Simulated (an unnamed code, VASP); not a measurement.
Ta: VASP beside the unnamed code

The input INCAR:

```
PREC = Accurate ; ENCUT = 520
EDIFF = 1E-6 ; ISMEAR = -1
SIGMA = 0.08 ; LREAL = False
LASPH = True ; NELM = 100
ALGO = Normal ; ISIF = 2
LWAVE = False ; LCHARG = False
LDIPOL = True ; IDIPOL = 3
DIPOL = 0.5 0.5 0.500 ; GGA = PE
NBANDS = 24
```

KPOINTS

```
regular mesh
0
Gamma
  9 9 1
```

POSCAR

```
Ta
1.0
    4.6945593018      0.0000000000      0.0000000000
   -2.3472796509      4.0656076149      0.0000000000
    0.0000000000      0.0000000000     17.9165000000
Ta
3
Direct
    0.1666666665      0.3333333335      0.4465145032
    0.5000000005      0.9999999995      0.4999999998
    0.8333333335      0.6666666665      0.5534854968
```

Input for the unnamed code:

```yaml
crystal:
  lattice:
    - [4.6945593018, 0.0, 0.0]
    - [-2.3472796509, 4.0656076149, 0.0]
    - [0.0, 0.0, 17.9165]
  atoms:
    - { symbol: Ta, position: [0.1666666665, 0.3333333335, 0.4465145032] }
    - { symbol: Ta, position: [0.5000000005, 0.9999999995, 0.4999999998] }
    - { symbol: Ta, position: [0.8333333335, 0.6666666665, 0.5534854968] }
kpoints:
  mp_grid: { grid: [9, 9, 1] }
scf:
  occupations: { method: fermi_dirac, width: 0.08 }
hamiltonian:
  xc: pbe
  pseudopotentials: { kind: all_electron, lapw: { basis_error: 0.001 } }
output:
  forces: true
  stress: true
  eigenvalues: true
  populations: true
  dos: { projected: true, de: 0.2, e_range: [-14, 8] }
efield:
  axis: 3
  amplitude: 0
  dipole_correction: true
```

Alike in both runs: task single point; functional PBE; k mesh 9 × 9 × 1; occupations fermi-dirac, width 0.08 eV; no spin polarisation.

```csv
,VASP,unnamed code
version,VASP 6.6.1,unnamed code
potentials or method,"VASP PAW PBE potentials, release 64 (Ta_pv), cutoff 520 eV","all-electron LAPW, scalar-relativistic"
```

The unnamed code gave:

* rms of the force components (eV/Å): 1.129

Problem. Estimate VASP's values.

Solution. rms of the force components (eV/Å): 1.131.

Atom by atom the forces differ by 0.001 eV/Å (rms over components). The unnamed code ran all-electron here, and VASP with PAW potentials.

Neither program's run includes spin-orbit coupling.

Time and hardware:

|  | VASP | unnamed code |
| --- | --- | --- |
| wall time | not given | 100 s |
| run on | 1 core | 1 thread |
| processor | Intel Xeon Platinum 8375C (Ice Lake) | Intel Xeon Platinum 8375C (Ice Lake) |
| launch command | `mpirun -np 1 vasp_std > vasp.out` | `dft run input.yaml --threads 1 --pin off --max-ram 3584MiB --backend cpu --events-out ev --progress --plain --runs-dir out` |

Each time is that of a single run on a host shared with other jobs, which can slow it. A run may also have computed things that aren't shown. The unnamed code was a development build.
